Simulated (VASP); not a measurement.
Input of a VASP 6.6.1 run:

The input INCAR:

```
SYSTEM = NbAg4
PREC = Accurate ; ENCUT = 500
EDIFF = 1E-6 ; ISMEAR = 0
SIGMA = 0.1 ; LREAL = .FALSE.
LASPH = .TRUE. ; NELM = 200
ALGO = Normal ; ISIF = 2
LWAVE = .FALSE. ; LCHARG = .FALSE.
ISPIN = 2 ; MAGMOM = 1 0 0 0 0
LORBIT = 11 ; LMAXMIX = 4
GGA = PE ; NBANDS = 40
GGA_COMPAT = .FALSE.
```

File KPOINTS:

```
Automatic mesh
0
G
  4 4 4
  0 0 0
```

File POSCAR:

```
NbAg4
1.0
   -3.0980176721      3.0980176721      3.0980176721
    3.0980176721     -3.0980176721      3.0980176721
    3.0980176721      3.0980176721     -3.0980176721
Nb Ag
1 4
Direct
    0.0000000000      0.0000000000      0.0000000000
    0.0000000000      0.0000000000      0.5000000000
    0.0000000000      0.5000000000      0.0000000000
    0.5000000000      0.0000000000      0.0000000000
    0.5000000000      0.5000000000      0.5000000000
```

Potentials or basis: VASP PAW PBE potentials, release 64 (Nb_sv, Ag).

Command:

```console
$ cat potpaw_PBE.64/Nb_sv/POTCAR potpaw_PBE.64/Ag/POTCAR > POTCAR
$ mpirun -np 1 vasp_std > vasp.out
```

Task: Estimate the pressure.

Result: 0.0 GPa.

Task: What does it give for the net moment?

Result: 0.19 μB per cell.

Task: What does it give for the site moments?

Result: Nb +0.14; Ag +0.01 μB.

Timing: the PBE single point behind this (5 atoms in its input) took 2.5 min (wall time) on one MPI rank of Intel Xeon 8481C. The host was shared, so the time is rough.
